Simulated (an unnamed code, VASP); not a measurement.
## Se: VASP beside the unnamed code

File INCAR:

```
SYSTEM = Se
ALGO = Normal ; EDIFF = 1E-6
ENCUT = 520 ; GGA = CA
ISIF = 2 ; ISMEAR = -1
LASPH = .True. ; LCHARG = .True.
LELF = .True. ; LREAL = .False.
LVHAR = .True. ; LWAVE = .False.
NBANDS = 16 ; NELM = 100
PREC = Accurate ; SIGMA = 0.1
```

KPOINTS

```
k-points
0
Gamma
  9 9 11
  0 0 0
```

POSCAR

```
Se
1.0
    4.8330431350      0.0000000000      0.0000000000
   -2.4165215675      4.1855381325      0.0000000000
    0.0000000000      0.0000000000      3.2247192191
Se
3
Direct
    1.0000000000      0.0000000000      0.0000000000
    0.3333333333      0.6666666667      0.5000000000
    0.6666666667      0.3333333333      0.5000000000
```

Input for the unnamed code:

```yaml
crystal:
  lattice:
    - [4.833043135, 0.0, 0.0]
    - [-2.4165215675, 4.1855381325, 0.0]
    - [0.0, 0.0, 3.2247192191]
  atoms:
    - { symbol: Se, position: [1.0, 0.0, 0.0] }
    - { symbol: Se, position: [0.3333333333, 0.6666666667, 0.5] }
    - { symbol: Se, position: [0.6666666667, 0.3333333333, 0.5] }
hamiltonian:
  xc: lda
  pseudopotentials:
    kind: paw
    paw:
      Se: "pseudopotentials/Se.paw"
basis:
  ecutwfc: 420
  fft_grid_basis: typed
kpoints:
  mp_grid: { grid: [9, 9, 11], shift: [0, 0, 0] }
magnetization:
  spin_polarized: false
scf:
  occupations: { method: fermi_dirac, width: 0.1 }
  lower_state_search: "off"
output:
  stress: true
```

Alike in both runs: task single point; functional LDA; k mesh 9 × 9 × 11; occupations fermi-dirac, width 0.1 eV; no spin polarisation.

|  | VASP | unnamed code |
| --- | --- | --- |
| version | VASP 6.6.1 | unnamed code |
| potentials or method | VASP PAW LDA potentials, release 64 (Se) | plane waves (420 eV) with PAW, scalar-relativistic |
| plane-wave cutoff (eV) | 520 | 420 |
| valence electrons in the cell | 18 | 48 |

```tsv
	VASP	unnamed code	unnamed code less VASP
pressure (GPa)	-7.5	-7.6	-0.07
traceless stress, the component that is largest in VASP (GPa)	1.98	2.00	+0.023
```

The unnamed code warns that its potentials were made for another functional, while VASP's fit it. LDA's correlation is that of Perdew and Zunger in VASP and of Perdew and Wang (1992) in the unnamed code. VASP's potentials hold 18 valence electrons a cell and the unnamed code's 48, so a difference there can come from the potentials and not from the codes.

How long it took:

|  | VASP | unnamed code |
| --- | --- | --- |
| wall time | not given | 3.3 s |
| run on | 1 core | 2 threads |
| processor | AMD EPYC 9R45 (Zen 5) | AMD EPYC 7R43 (Zen 3) |
| launch command | `mpirun -np 1 vasp_std > vasp.out` | `dft run input.yaml --threads 2 --pin off --max-ram 5120MiB --backend cpu --events-out ev --progress --plain --runs-dir out` |

Each time is that of a single run on a shared host, so it is rough. A run may also have computed things that aren't shown. The unnamed code was a development build. These times show the scale of the cost.
